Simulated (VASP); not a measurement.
# AgO (P4/mmm) in VASP: single point with PBE

Aim: the single point of AgO with PBE.

Everything below comes from runs of VASP 6.6.1. Logs are shortened: lines on timing, memory, paths and dates and some standing lists are left out, and cuts for length are marked.

### 1 The cell of the first run

It takes space group P4/mmm (No. 123, tetragonal). The conventional cell has a = 3.050 Å, b = 3.050 Å, c = 3.702 Å, α = 90.00°, β = 90.00°, γ = 90.00°. Ag (site symmetry 4/mmm) has 4 O at 2.16 Å within 2.9 Å. Within 2.9 Å of O (site symmetry 4/mmm) lie 4 Ag at 2.16 Å.

### 2 Single point, PBE

File INCAR:

```
  PREC = Accurate
  ENCUT = 520
  EDIFF = 1E-6
  ISMEAR = 0
  SIGMA = 0.1
  LREAL = F
  LASPH = T
  NELM = 100
  ALGO = Normal
  ISIF = 2
  LWAVE = F
  LCHARG = F
  GGA = PE
  NBANDS = 16
```

File KPOINTS:

```
Automatic mesh
0
Gamma
  18 18 16
```

File POSCAR:

```
AgO
1.0
    3.0495629152      0.0000000000      0.0000000000
    0.0000000000      3.0495629152      0.0000000000
    0.0000000000      0.0000000000      3.7020917659
Ag O
1 1
Direct
    0.0000000000      0.0000000000      0.0000000000
    0.5000000000      0.5000000000      0.0000000000
```

Potentials or basis: VASP PAW PBE potentials, release 64 (Ag, O).

Started as:

```sh
> cat potpaw_PBE.64/Ag/POTCAR potpaw_PBE.64/O/POTCAR > POTCAR
> mpirun -np 1 vasp_std > vasp.out
```

OUTCAR:

```text
PREC = Accurate
   ENCUT = 520
   EDIFF = 1E-6
   ISMEAR = 0
   LREAL = F
   LASPH = T
   NELM = 100
   ISIF = 2
   GGA = PE

 ion  position               nearest neighbor table
   1  0.000  0.000  0.000-   2 2.16   2 2.16   2 2.16   2 2.16
   2  0.500  0.500  0.000-   1 2.16   1 2.16   1 2.16   1 2.16

  LATTYP: Found a simple tetragonal cell.
 ALAT       =     3.0495629152
 C/A-ratio  =     1.2139745494

  Lattice vectors:

 A1 = (   3.0495629152,   0.0000000000,   0.0000000000)
 A2 = (   0.0000000000,   3.0495629152,   0.0000000000)
 A3 = (   0.0000000000,   0.0000000000,   3.7020917659)

Analysis of symmetry for initial positions (statically):
=====================================================================
 Subroutine PRICEL returns:
 Original cell was already a primitive cell.

 Routine SETGRP: Setting up the symmetry group for a
 simple tetragonal supercell.

 Subroutine GETGRP returns: Found 16 space group operations
 (whereof 16 operations were pure point group operations)
 out of a pool of 16 trial point group operations.

The static configuration has the point symmetry D_4h.

Analysis of symmetry for dynamics (positions and initial velocities):
=====================================================================
 Subroutine PRICEL returns:
 Original cell was already a primitive cell.

 Routine SETGRP: Setting up the symmetry group for a
 simple tetragonal supercell.

 Subroutine GETGRP returns: Found 16 space group operations
 (whereof 16 operations were pure point group operations)
 out of a pool of 16 trial point group operations.

The dynamic configuration has the point symmetry D_4h.

 Subroutine INISYM returns: Found 16 space group operations
 (whereof 16 operations are pure point group operations),
 and found     1 'primitive' translations

----------------------------------------------------------------------------------------

                                     Primitive cell

  volume of cell :      34.4288

  direct lattice vectors                    reciprocal lattice vectors
     3.049562915  0.000000000  0.000000000     0.327915845  0.000000000  0.000000000
     0.000000000  3.049562915  0.000000000     0.000000000  0.327915845  0.000000000
     0.000000000  0.000000000  3.702091766     0.000000000  0.000000000  0.270117561

  length of vectors
     3.049562915  3.049562915  3.702091766     0.327915845  0.327915845  0.270117561

  position of ions in fractional coordinates (direct lattice)
     0.000000000  0.000000000  0.000000000
     0.500000000  0.500000000  0.000000000

  ion indices of the primitive-cell ions
   primitive index   ion index
                 1           1
                 2           2

----------------------------------------------------------------------------------------

 KPOINTS: Automatic mesh

Automatic generation of k-mesh.
 Grid dimensions read from file:
 generate k-points for:   18   18   16

 Generating k-lattice:

  Cartesian coordinates                     Fractional coordinates (reciprocal lattice)
     0.018217547  0.000000000  0.000000000     0.055555556  0.000000000  0.000000000
     0.000000000  0.018217547  0.000000000     0.000000000  0.055555556  0.000000000
     0.000000000  0.000000000  0.016882348     0.000000000  0.000000000  0.062500000

  Length of vectors
     0.018217547  0.018217547  0.016882348

  Shift w.r.t. Gamma in fractional coordinates (k-lattice)
     0.000000000  0.000000000  0.000000000

 Subroutine IBZKPT returns following result:
 ===========================================

 Found    495 irreducible k-points:

 Following reciprocal coordinates:
            Coordinates               Weight
  0.000000  0.000000  0.000000      1.000000
  0.055556  0.000000  0.000000      4.000000
  0.111111  0.000000  0.000000      4.000000
  0.166667  0.000000  0.000000      4.000000
  0.222222  0.000000  0.000000      4.000000
  0.277778  0.000000  0.000000      4.000000
[... 16 lines left out ...]
  0.277778  0.111111  0.000000      8.000000
  0.333333  0.111111  0.000000      8.000000
 [... further k-points ...]
   k-points           NKPTS =    495   k-points in BZ     NKDIM =    495   number of bands    NBANDS=     16
   number of dos      NEDOS =    301   number of ions     NIONS =      2
   total plane-waves  NPLWV =  16128
   dimension x,y,z NGX =    24 NGY =   24 NGZ =   28
   dimension x,y,z NGXF=    48 NGYF=   48 NGZF=   56
   ions per type =               1   1
   NGX,Y,Z   is equivalent  to a cutoff of  13.08, 13.08, 12.57 a.u.
   NGXF,Y,Z  is equivalent  to a cutoff of  26.17, 26.17, 25.15 a.u.
 SYSTEM =  unknown system
   PREC   = accura    normal or accurate (medium, high low for compatibility)
   ISTART =      0    job   : 0-new  1-cont  2-samecut
   ICHARG =      2    charge: 1-file 2-atom 10-const
   ISPIN  =      1    spin polarized calculation?
   LNONCOLLINEAR =      F non collinear calculations
   LSORBIT =      F    spin-orbit coupling
   LASPH  =      T    aspherical Exc in radial PAW
   ENCUT  =  520.0 eV  38.22 Ry    6.18 a.u.   5.67  5.67  6.88*2*pi/ulx,y,z
   NELM   =    100;   NELMIN=  2; NELMDL= -5     # of ELM steps
   EDIFF  = 0.1E-05   stopping-criterion for ELM
   LREAL  =      F    real-space projection
[... 7 lines left out ...]
   TEBEG  =    0.0;   TEEND  =   0.0 temperature during run
   PSTRESS=    0.0 pullay stress
   NELECT =      17.0000    total number of electrons
   NUPDOWN=      -1.0000    fix difference up-down
   EMIN   =  10.00;   EMAX   =-10.00  energy-range for DOS
   EFERMI =   0.00;   METHOD = LEGACY
   ISMEAR =     0;   SIGMA  =   0.10  broadening in eV -4-tet -1-fermi 0-gaus
   EFERMI_NEDOS =   21; number of points for ismear=-14 and -15
   IALGO  =     38    algorithm
   IMIX   =      4    mixing-type and parameters
     AMIX     =   0.40;   BMIX     =  1.00
     AMIX_MAG =   1.60;   BMIX_MAG =  1.00
  volume/ion in A,a.u.               =      17.21       116.17
  Fermi-wavevector in a.u.,A,eV,Ry     =   1.293949  2.445208 22.780274  1.674303
  Thomas-Fermi vector in A             =   2.425562
   LORBIT       =      0    0 simple, 1 ext, 2 COOP (PROOUT), +10 PAW based schemes
   GGA     = PE    functional components
   LHFCALC =     F    Hartree Fock is set to
   AEXX    =    0.0000 exact exchange contribution
   IVDW    =     0    specifies the selected vdW correction
   LEPSILON=     F    determine dielectric tensor
   LRPA    =     F    only Hartree local field effects (RPA)
 non-spin polarized calculation
 Gauss-broadening in eV      SIGMA  =   0.10
  energy-cutoff  :      520.00
  volume of cell :       34.43
 maximum number of plane-waves:       944
 NGX is ok and might be reduce to    24
   NGX = 11   NGY = 11   NGZ = 13

 number of electron      16.9999995 magnetization

 Free energy of the ion-electron system (eV)
  ---------------------------------------------------
  ext. energy  EPLUGINS =         0.00000000
  ---------------------------------------------------
  free energy    TOTEN  =        -7.52529316 eV

  energy without entropy =       -7.52011771  energy(sigma->0) =       -7.52270543

 E-fermi :   2.4698     XC(G=0):  -9.6812

 val. band max:        2.4678891651   @ k =   0.4444   0.0556   0.0625
 cond. band min:       2.4782109284   @ k =   0.4444   0.0556   0.0000
 fundamental gap:      0.0103217634
 Fermi energy:         2.4698087070

 k-point     1 :       0.0000    0.0000    0.0000
  band No.  band energies     occupation
      1     -15.1409      2.00000
      2      -1.8877      2.00000
      3      -0.8544      2.00000
      4      -0.5004      2.00000
      5      -0.1954      2.00000
      6      -0.1954      2.00000
[... 8 lines left out ...]
     15      19.2107      0.00000
     16      23.4832      0.00000

 k-point     2 :       0.0556    0.0000    0.0000
  band No.  band energies     occupation
      1     -15.1228      2.00000
      2      -1.9105      2.00000
      3      -0.8756      2.00000
      4      -0.8341      2.00000
      5      -0.3078      2.00000
      6      -0.1932      2.00000
[... 8 lines left out ...]
     15      19.8772      0.00000
     16      23.7363      0.00000

 k-point     3 :       0.1111    0.0000    0.0000
  band No.  band energies     occupation
      1     -15.0705      2.00000
      2      -2.0138      2.00000
      3      -1.3531      2.00000
      4      -0.9226      2.00000
      5      -0.5429      2.00000
      6      -0.1869      2.00000
[... 8 lines left out ...]
     15      20.5249      0.00000
     16      23.5604      0.00000

 k-point     4 :       0.1667    0.0000    0.0000
  band No.  band energies     occupation
      1     -14.9887      2.00000
      2      -2.2619      2.00000
      3      -1.8478      2.00000
      4      -0.9349      2.00000
      5      -0.8000      2.00000
      6      -0.1771      2.00000
[... 8 lines left out ...]
     15      20.9751      0.00000
     16      23.1320      0.00000

 k-point     5 :       0.2222    0.0000    0.0000
  band No.  band energies     occupation
      1     -14.8855      2.00000
      2      -2.6398      2.00000
      3      -2.2854      2.00000
      4      -1.0425      2.00000
      5      -0.8775      2.00000
      6      -0.1652      2.00000
[... 8 lines left out ...]
     15      21.2864      0.00000
     16      22.7829      0.00000

 k-point     6 :       0.2778    0.0000    0.0000
  band No.  band energies     occupation
      1     -14.7721      2.00000
      2      -3.0612      2.00000
      3      -2.6539      2.00000
      4      -1.2546      2.00000
      5      -0.7800      2.00000
      6      -0.1524      2.00000
[... 8 lines left out ...]
     15      21.4270      0.00000
     16      22.5504      0.00000
[... 267 lines left out ...]
 k-point    21 :       0.1667    0.1111    0.0000
  band No.  band energies     occupation
      1     -14.9378      2.00000
      2      -2.4840      2.00000
      3      -2.0495      2.00000
      4      -0.8474      2.00000
      5      -0.7545      2.00000
      6      -0.2758      2.00000
[... 8 lines left out ...]
     15      22.2623      0.00000
     16      22.7942      0.00000

 k-point    22 :       0.2222    0.1111    0.0000
  band No.  band energies     occupation
      1     -14.8487      2.00000
      2      -2.8792      2.00000
      3      -2.1923      2.00000
      4      -1.0365      2.00000
      5      -0.7480      2.00000
      6      -0.2689      2.00000
[... 8 lines left out ...]
     15      22.1676      0.00000
     16      22.4883      0.00000

 k-point    23 :       0.2778    0.1111    0.0000
  band No.  band energies     occupation
      1     -14.7513      2.00000
      2      -3.2138      2.00000
      3      -2.4345      2.00000
      4      -1.2158      2.00000
      5      -0.7048      2.00000
      6      -0.2520      2.00000
[... 8 lines left out ...]
     15      21.7349      0.00000
     16      22.2766      0.00000

 k-point    24 :       0.3333    0.1111    0.0000
  band No.  band energies     occupation
      1     -14.6571      2.00000
      2      -3.4777      2.00000
      3      -2.7138      2.00000
      4      -1.3679      2.00000
      5      -0.6344      2.00000
      6      -0.2327      2.00000
[... 8 lines left out ...]
     15      21.2911      0.00000
     16      22.1679      0.00000

 [... further k-points ...]
[... 5 lines left out ...]
  --------------------------------------------------------------------------------------
  -------------------------------------------------------------------------------------
  Total       -0.0296819     -0.0296819     -0.0310438      0.0000000      0.0000000      0.0000000
  in kB       -1.3812761     -1.3812761     -1.4446529      0.0000000      0.0000000      0.0000000
  external PRESSURE =      -1.4024017 kB  Pullay stress =       0.0000000 kB

 VOLUME and BASIS-vectors are now :
 -----------------------------------------------------------------------------
  energy-cutoff  :      520.00
  volume of cell :       34.43
      direct lattice vectors                 reciprocal lattice vectors
     3.049562915  0.000000000  0.000000000     0.327915845  0.000000000  0.000000000
     0.000000000  3.049562915  0.000000000     0.000000000  0.327915845  0.000000000
     0.000000000  0.000000000  3.702091766     0.000000000  0.000000000  0.270117561

 POSITION                                       TOTAL-FORCE (eV/Angst)
 -----------------------------------------------------------------------------------
      0.00000      0.00000      0.00000         0.000000      0.000000      0.000000
      1.52478      1.52478      0.00000         0.000000      0.000000      0.000000
 -----------------------------------------------------------------------------------
    total drift:                                0.000000     -0.000000     -0.000000

  FREE ENERGIE OF THE ION-ELECTRON SYSTEM (eV)
  ---------------------------------------------------
  free  energy   TOTEN  =        -7.5252931606 eV

  energy  without entropy=       -7.5201177054  energy(sigma->0) =       -7.52270543
```

Run time: 2 min. Hardware: 1 thread of Intel Xeon Platinum 8259CL at 2.50GHz (Skylake/Cascade Lake), shared host; peak memory 0.36 GiB.

What came out:

- Free energy: -7.5253 eV
- Pressure: -0.1 GPa

Levels at points of the mesh, in eV from the Fermi level:
| k point | band 6 | band 7 | band 8 | band 9 | band 10 | band 11 | band 12 | band 13 |
| --- | --- | --- | --- | --- | --- | --- | --- | --- |
| (0.00, 0.00, 0.00) | -2.67 | -2.15 | -2.15 | -1.78 | 1.42 | 11.59 | 12.25 | 16.14 |
| (0.50, 0.00, 0.00) | -2.59 | -1.61 | 0.07 | 2.10 | 6.30 | 6.83 | 10.96 | 13.72 |
| (0.50, 0.50, 0.00) | -2.95 | -2.19 | -1.94 | -1.05 | 5.52 | 9.92 | 9.92 | 12.95 |
| (0.00, 0.00, 0.50) | -2.77 | -2.56 | -2.11 | -2.11 | 4.18 | 4.84 | 16.93 | 18.10 |
| (0.50, 0.00, 0.50) | -2.54 | -1.02 | -0.15 | 2.11 | 4.64 | 9.43 | 9.75 | 10.75 |
| (0.50, 0.50, 0.50) | -2.48 | -2.18 | -1.93 | -1.48 | 7.92 | 8.16 | 11.65 | 11.65 |

Caveat: an odd number of electrons without spin polarisation forces a metal; a magnetic or distorted state may lie lower.
